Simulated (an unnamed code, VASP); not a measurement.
Sc3Al in VASP and in the unnamed code

INCAR

```
  PREC = Accurate
  ENCUT = 520
  EDIFF = 1E-6
  ISMEAR = -1
  SIGMA = 0.1
  LREAL = F
  LASPH = T
  NELM = 60
  ALGO = Normal
  ISIF = 2
  LWAVE = F
  LCHARG = F
  GGA = PS
  NBANDS = 26
```

File KPOINTS:

```
Automatic mesh
0
Gamma
  4 4 4
```

File POSCAR:

```
Sc3Al
1.0
    4.4245910046      0.0000000000      0.0000000000
    0.0000000000      4.4245910046      0.0000000000
    0.0000000000      0.0000000000      4.4245910046
Sc Al
3 1
Direct
    0.4941600000      0.9989900000      0.4762500000
    0.9882300000      0.4777000000      0.5086300000
    0.4967900000      0.4830900000      0.9930900000
    0.0011500000      0.0057400000      0.9906200000
```

Input for the unnamed code:

```yaml
crystal:
  lattice:
    - [4.424591004604801, 0.0, 0.0]
    - [0.0, 4.424591004604801, 0.0]
    - [0.0, 0.0, 4.424591004604801]
  atoms:
    - { symbol: Sc, position: [0.49416, 0.99899, 0.47625] }
    - { symbol: Sc, position: [0.98823, 0.4777, 0.50863] }
    - { symbol: Sc, position: [0.49679, 0.48309, 0.99309] }
    - { symbol: Al, position: [0.00115, 0.00574, 0.99062] }
basis:
  ecutwfc: 540.0
  xc_grid: 2
kpoints:
  mp_grid:
    grid: [4, 4, 4]
hamiltonian:
  xc: pbesol
scf:
  convergence:
    dr2_threshold: 1.0e-09
  occupations:
    method: fermi_dirac
    width: 0.1
output:
  forces: true
  stress: true
```

Alike in both runs: task single point; functional PBEsol; k mesh 4 × 4 × 4; occupations fermi-dirac, width 0.1 eV; no spin polarisation.

```csv
,VASP,unnamed code
version,VASP 6.6.1,unnamed code
potentials or method,"VASP PAW PBE potentials, release 64 (Sc_sv, Al), cutoff 520 eV","plane waves, PAW"
valence electrons in the cell,36,36
```

The unnamed code gave:

* pressure (GPa): -1.8
* traceless stress, the component that is largest in VASP (GPa): -0.32
* rms of the force components (eV/Å): 0.288

Question: Which values does VASP return?

Answer: Pressure (GPa): -1.7; traceless stress, the component that is largest in VASP (GPa): -0.32; rms of the force components (eV/Å): 0.290.

VASP's potentials were made for PBE, not for PBEsol. Atom by atom the forces differ by 0.002 eV/Å (rms over components). With one functional, cell and mesh, what is left measures potentials, basis and numerics. The unnamed code's warnings: stress scf threshold loose.
